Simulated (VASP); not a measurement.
A run of VASP 6.6.1:

Contents of INCAR:

```
PREC = Accurate ; ENCUT = 500
EDIFF = 1E-6 ; ISMEAR = 0
SIGMA = 0.05 ; LREAL = F
LASPH = T ; NELM = 200
ALGO = Normal ; ISIF = 2
LWAVE = F ; LCHARG = F
GGA = PE ; NBANDS = 15
GGA_COMPAT = F ; LMAXMIX = 6
```

The input KPOINTS:

```
regular mesh
0
Gamma
  6 6 4
```

File POSCAR:

```
AcP
1.0
    4.2798135171      0.0000000000      0.0000000000
   -2.1399067585      3.7064272293      0.0000000000
    0.0000000000      0.0000000000      3.9171351543
Ac P
1 1
Direct
    0.0000000000      0.0000000000      0.0000000000
    0.6666666667      0.3333333333      0.5000000000
```

Potentials or basis: VASP PAW PBE potentials, release 64 (Ac, P).

The run is started by

```sh
$ cat potpaw_PBE.64/Ac/POTCAR potpaw_PBE.64/P/POTCAR > POTCAR
$ mpirun -np 1 vasp_std > vasp.out
```

Hardware: 1 thread of Intel Xeon 8259CL, on a shared host.

Q: Estimate the wall time of this run.

A: It took 43 s on 1 thread of Intel Xeon 8259CL, on a shared host, peak memory 0.2 GiB. Counts: scf iterations 13, k points 21.
